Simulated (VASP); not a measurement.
Set up this calculation in VASP 6.6.1, as the native input.

```yaml
Task: relaxation of the atoms
Functional: PBE
Dispersion: D3(BJ)
Potentials_or_basis: VASP PAW PBE potentials, release 64 (Si)
Cutoff: 450 eV
k_mesh: 9 × 9 × 1
Occupations: gaussian, width 0.05 eV
Spin: no spin polarisation
Dipole_correction: yes
Further_INCAR_settings: ALGO = Normal; EDIFF = 1e-07; NELMDL = -8; IBRION = 2; EDIFFG = -0.04; NSW = 60
```

The structure of Si lies in POSCAR:

```
Si
1.0
    3.8471915185      0.0000000029      0.0000000000
   -1.9235957618      3.3317655868      0.0000000000
    0.0000000000      0.0000000000     17.4726383964
Si
2
Direct
    0.3333333333      0.6666666667      0.5135251010
    0.6666666667      0.3333333333      0.4864748990
```

These files were run (other wordings do the same):

INCAR

```
SYSTEM = Si
PREC = Accurate
ENCUT = 450
EDIFF = 1E-7
ISMEAR = 0
SIGMA = 0.05
LREAL = .FALSE.
LASPH = .TRUE.
NELM = 120
ALGO = Normal
ISIF = 2
LWAVE = .FALSE.
LCHARG = .FALSE.
LDIPOL = .TRUE.
IDIPOL = 3
DIPOL = 0.5 0.5 0.500
GGA = PE
IVDW = 12
IBRION = 2
NSW = 60
EDIFFG = -0.04
GGA_COMPAT = .FALSE.
NELMIN = 4
NELMDL = -8
```

KPOINTS

```
regular mesh
0
G
  9 9 1
  0 0 0
```

Potentials or basis: VASP PAW PBE potentials, release 64 (Si).

Run with:

```sh
$ cat potpaw_PBE.64/Si/POTCAR > POTCAR
$ mpirun -np 1 vasp_std > vasp.out
```

It gave:

* Largest force after relaxing: 0.005 eV/Å
* Band gap on the k mesh: zero (filled and empty bands touch)
* Dispersion energy per atom: -0.191 eV

Caveat: the relaxation stopped at its first step, so nothing moved.

Wall time 68 s on 1 thread of Intel Xeon 8259CL (shared host), peak memory 0.28 GiB.
